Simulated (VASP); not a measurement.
Runs of VASP 6.6.1 on TiTe. The structure is that of space group F-43m (No. 216), or close to it. The cells are those of the table. 

| level | potentials or basis | spin | U | cell | k mesh | cutoff (eV) | smearing | gap on the mesh (eV) | pressure (GPa) | moment (μB) | largest force (eV/Å) |
| --- | --- | --- | --- | --- | --- | --- | --- | --- | --- | --- | --- |
| r2SCAN+D3(BJ) | VASP PAW PBE potentials, release 64 (Ti_sv, Te) | off | - | a = 4.377 Å, angles 60.0°, 2 atoms | 7 × 7 × 7 | 550 | fermi-dirac 0.05 eV | none | 0.1 | - | - |
| r2SCAN+U | VASP PAW PBE potentials, release 64 (Ti_sv, Te) | off | Ti d U = 3.0 eV | a = 4.682 Å, angles 60.0°, 2 atoms | 7 × 7 × 7 | 550 | fermi-dirac 0.05 eV | none | -6.1 | - | - |
| r2SCAN+rVV10 | VASP PAW PBE potentials, release 64 (Ti_sv, Te) | off | - | a = 4.384 Å, angles 60.0°, 2 atoms | 7 × 7 × 7 | 550 | fermi-dirac 0.05 eV | none | (a) | - | - |
| PBE | VASP PAW PBE potentials, release 64 (Ti_sv, Te) | off | - | a = 4.682, b = 4.682, c = 4.588 Å, angles 60.7, 60.7, 61.3°, 2 atoms | 6 × 6 × 6 | 500 | fermi-dirac 0.05 eV | none | -6.1 | - | 0.20 |
| r2SCAN+U | VASP PAW PBE potentials, release 64 (Ti_sv, Te) | off | Ti d U = 1.0 eV | a = 4.682 Å, angles 60.0°, 2 atoms | 7 × 7 × 7 | 550 | fermi-dirac 0.05 eV | none | -6.9 | - | - |
| PBE | VASP PAW PBE potentials, release 64 (Ti_sv, Te) | off | - | a = 4.682 Å, angles 60.0°, 2 atoms | 6 × 6 × 6 | 500 | fermi-dirac 0.05 eV | none | -6.2 | - | - |
| r2SCAN | VASP PAW PBE potentials, release 64 (Ti_sv, Te) | off | - | a = 4.403 Å, angles 60.0°, 2 atoms | 7 × 7 × 7 | 550 | fermi-dirac 0.05 eV | none | 0.1 | - | - |
| r2SCAN+D3(BJ) | VASP PAW PBE potentials, release 64 (Ti_sv, Te) | off | - | a = 4.682 Å, angles 60.0°, 2 atoms | 7 × 7 × 7 | 550 | fermi-dirac 0.05 eV | none | -7.8 | - | - |
| PBE | VASP PAW PBE potentials, release 64 (Ti_sv, Te) | off | - | a = 4.682, b = 4.682, c = 4.635 Å, angles 60.3, 60.3, 60.7°, 2 atoms | 6 × 6 × 6 | 500 | fermi-dirac 0.05 eV | none | -6.2 | - | 0.10 |
| PBE | VASP PAW PBE potentials, release 64 (Ti_sv, Te) | off | - | a = 4.682, b = 4.682, c = 4.729 Å, angles 59.7, 59.7, 59.3°, 2 atoms | 6 × 6 × 6 | 500 | fermi-dirac 0.05 eV | none | -6.2 | - | 0.10 |
| PBE+U | VASP PAW PBE potentials, release 64 (Ti_sv, Te) | collinear | Ti d U = 6.0 eV | a = 4.682 Å, angles 60.0°, 2 atoms | 5 × 5 × 5 | 500 | gaussian 0.05 eV | 2.32 | (b) | 2.00 | - |
| LDA+U | VASP PAW LDA potentials, release 64 (Ti_sv, Te) | collinear | Ti d U = 7.0 eV | a = 4.682 Å, angles 60.0°, 2 atoms | 5 × 5 × 5 | 500 | gaussian 0.05 eV | 2.33 | 0.0 | 2.00 | - |

Alike in all rows: task single point.

Task: Fill in the values left out.

Result: (a) 0.2; (b) 2.5.

Caveats: spin-orbit coupling is left out, which moves the levels of the heavy elements; the cell stands under tension (at least some runs); the PAW data sets were made with another functional, which shifts forces and pressure a little (at least some runs); the U is typed as a test and isn't derived for this compound (at least some runs); U without spin polarisation on a metal has little footing (at least some runs); an odd mesh through Γ misses points on the zone boundary, where band edges can lie (at least some runs); three body term missing (at least some runs).

A k mesh can miss the band edges, and the runs leave out spin-orbit coupling on Te.

A gap of «none» marks levels without a gap at the run's occupations.

Time and hardware: 12 timed runs behind this (inputs of 2 atoms) took 30 s to 4.4 min of wall time each (median 61 s), on one MPI rank of Intel Xeon (Emerald Rapids) or Intel Xeon 8481C. Among them: LDA+U single point, 37 s; PBE single point (4 runs), 30 to 56 s each; PBE+U single point, 58 s; r2SCAN single point, 88 s; r2SCAN+D3(BJ) single point (2 runs), 98 s to 1.7 min each; r2SCAN+U single point (2 runs), 64 s to 4.2 min each. Launch command: `mpirun -np 1 vasp_std > vasp.out`. Each time covers all that its run computed. The hosts were shared, so the times are rough.
